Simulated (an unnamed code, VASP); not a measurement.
# Two plane-wave programs on Cl

File INCAR:

```
SYSTEM = Cl
PREC     = Accurate       ! precision mode
ENCUT    = 400            ! plane-wave cutoff, eV
EDIFF    = 1E-6           ! SCF threshold, eV
ISMEAR   = 0              ! smearing method
SIGMA    = 0.05           ! smearing width, eV
LREAL    = .FALSE.        ! projectors in reciprocal space
LASPH    = .TRUE.         ! aspherical terms in the spheres
NELM     = 120            ! most SCF steps
ALGO     = Normal         ! electronic algorithm
ISIF     = 2              ! what is computed and relaxed
LWAVE    = .FALSE.        ! write WAVECAR
LCHARG   = .FALSE.        ! write CHGCAR
LDIPOL   = .TRUE.       
IDIPOL   = 3            
DIPOL    = 0.5 0.5 0.714
GGA      = PE             ! functional
IVDW     = 12             ! dispersion correction
NBANDS   = 14             ! bands
GGA_COMPAT= .FALSE.      
NELMDL   = -8
```

KPOINTS

```
Automatic mesh
0
G
  3 3 1
  0 0 0
```

POSCAR

```
Cl
1.0
    7.1741418864      0.0000000000      0.0000000000
   -3.5870709432      6.2129891240      0.0000000000
    0.0000000000      0.0000000000     27.4828632194
Cl
2
Direct
    0.3523674688      0.5560521503      0.7375287578
    0.4382559323      0.8098108280      0.6906083016
```

Input for the unnamed code:

```yaml
crystal:
  lattice:
    - [7.1741418864, 0.0, 0.0]
    - [-3.5870709432, 6.212989124, 0.0]
    - [0.0, 0.0, 27.4828632194]
  atoms:
    - { symbol: Cl, position: [0.3523674688, 0.5560521503, 0.7375287578] }
    - { symbol: Cl, position: [0.4382559323, 0.809810828, 0.6906083016] }
basis:
  ecutwfc: 420
kpoints:
  mp_grid: { grid: [3, 3, 1] }
hamiltonian:
  xc: pbe
  dispersion: d3bj
scf:
  occupations: { method: gaussian, width: 0.05 }
output:
  forces: true
  eigenvalues: true
  write_density: true
  volumetric_format: npy
efield:
  axis: 3
  dipole_correction: true
  ramp_width: 0.04
```

Alike in both runs: task single point; functional PBE; dispersion D3(BJ); k mesh 3 × 3 × 1; occupations gaussian, width 0.05 eV; no spin polarisation.

|  | VASP | unnamed code |
| --- | --- | --- |
| version | VASP 6.6.1 | unnamed code |
| potentials or method | VASP PAW PBE potentials, release 64 (Cl) | scalar-relativistic, plane waves, PAW |
| plane-wave cutoff (eV) | 400 | 420 |
| valence electrons in the cell | 14 | 14 |

|  | VASP | unnamed code | unnamed code less VASP |
| --- | --- | --- | --- |
| gap on the k mesh at the Fermi level (eV) | 2.68 | 2.64 | -0.042 |
| least direct gap on the mesh (eV) | 2.68 | 2.64 | -0.042 |
| rms of the force components (eV/Å) | 0.598 | 0.515 | -0.0828 |

Atom by atom the forces differ by 0.083 eV/Å (rms over components).

How long it took:

- unnamed code: 2.2 s of wall time on 8 threads of an Intel Xeon Platinum 8259CL (Skylake/Cascade Lake), started by `dft run input.yaml --threads 8 --pin off --max-ram 20480MiB --backend cpu --events-out ev --progress --plain --runs-dir out`.

Each run was timed once on a shared host, so it is rough. A time includes anything else that the run computed. The unnamed code was a development build.
